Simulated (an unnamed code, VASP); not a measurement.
One calculation of In, two programs

```
CELL_PARAMETERS angstrom
-1.60199 1.62820 2.47557
1.62820 -1.60199 2.47557
1.52605 1.52605 -2.45834
ATOMIC_POSITIONS crystal
In 0.00000 0.00000 0.00000
```

Alike in both runs: task single point; functional LDA; k mesh 9 × 9 × 12; occupations fermi-dirac, width 0.1 eV; no spin polarisation.

|  | VASP | unnamed code |
| --- | --- | --- |
| version | VASP 6.6.1 | unnamed code |
| potentials or method | VASP PAW LDA potentials, release 64 (In_d), cutoff 520 eV | plane waves (420 eV) with PAW, scalar-relativistic |
| valence electrons in the cell | 13 | 13 |

```csv
,VASP,unnamed code,unnamed code less VASP
pressure (GPa),0.2,0.1,-0.03
"traceless stress, the component that is largest in VASP (GPa)",-0.55,-0.56,-0.005
```

LDA's correlation is that of Perdew and Zunger in VASP and of Perdew and Wang (1992) in the unnamed code.

Cost of the runs:

- unnamed code: 3.3 s of wall time on 2 threads of an Arm Neoverse V1, started by `dft run input.yaml --threads 2 --pin off --max-ram 5120MiB --backend cpu --events-out ev --progress --plain --runs-dir out`.

Each run was timed once on a shared host, so it is rough. A run may also have computed things that aren't shown. The unnamed code was a development build. These times show the scale of the cost.
